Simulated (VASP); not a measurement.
Write the native input for VASP 6.6.1 that does the following.

| Property | Result |
| --- | --- |
| Task | relaxation of cell and atoms |
| Functional | PBEsol |
| Potentials or basis | VASP PAW PBE potentials, release 64 (Cs_sv, Br) |
| Cutoff | 500 eV |
| k mesh | 12 × 12 × 12 |
| Occupations | fermi-dirac, width 0.1 eV |
| Spin | no spin polarisation |
| Dipole correction | no |
| Further INCAR settings | ALGO = Normal; EDIFF = 1e-07; IBRION = 2; EDIFFG = -0.002; NSW = 100; ISIF = 3 |

The structure of CsBr lies in POSCAR:

```
CsBr
1.0
    4.2860000000      0.0000000000      0.0000000000
    0.0000000000      4.2860000000      0.0000000000
    0.0000000000      0.0000000000      4.2860000000
Cs Br
1 1
Direct
    0.0000000000      0.0000000000      0.0000000000
    0.5000000000      0.5000000000      0.5000000000
```

One way to write it, as run:

INCAR

```
ALGO = Normal ; EDIFF = 1E-7
EDIFFG = -0.002 ; ENCUT = 500
GGA = PS ; GGA_COMPAT = False
IBRION = 2 ; ISIF = 3
ISMEAR = -1 ; LASPH = True
LCHARG = False ; LREAL = False
LWAVE = False ; NELM = 120
NELMIN = 4 ; NSW = 100
PREC = Accurate ; SIGMA = 0.1
```

KPOINTS

```
k-points
0
Gamma
  12 12 12
```

Potentials or basis: VASP PAW PBE potentials, release 64 (Cs_sv, Br).

Command:

```console
$ cat potpaw_PBE.64/Cs_sv/POTCAR potpaw_PBE.64/Br/POTCAR > POTCAR
$ mpirun -np 1 vasp_std > vasp.out
```

Results of the run:

| Property | Result |
| --- | --- |
| Relaxed volume | 38.32 Å³/atom |
| Relaxed cell | a = 4.248 Å, b = 4.248 Å, c = 4.248 Å, α = 90.00°, β = 90.00°, γ = 90.00° |
| Space group after relaxing (to 0.1 Å) | Pm-3m (No. 221) |
| Energy gained by relaxing | 1.3 meV/atom |
| Ionic steps | 4 |
| Pressure after relaxing | 0.0 GPa |
| Band gap on the k mesh | 4.42 eV |

Caveat: the PAW data sets were made with another functional, which shifts forces and pressure a little; spin-orbit coupling is left out, which moves the levels of the heavy elements.

It took 2.1 min on 1 thread of Oxide Virtual Turin-like Processor, with other jobs on the host, peak memory 0.2 GiB.
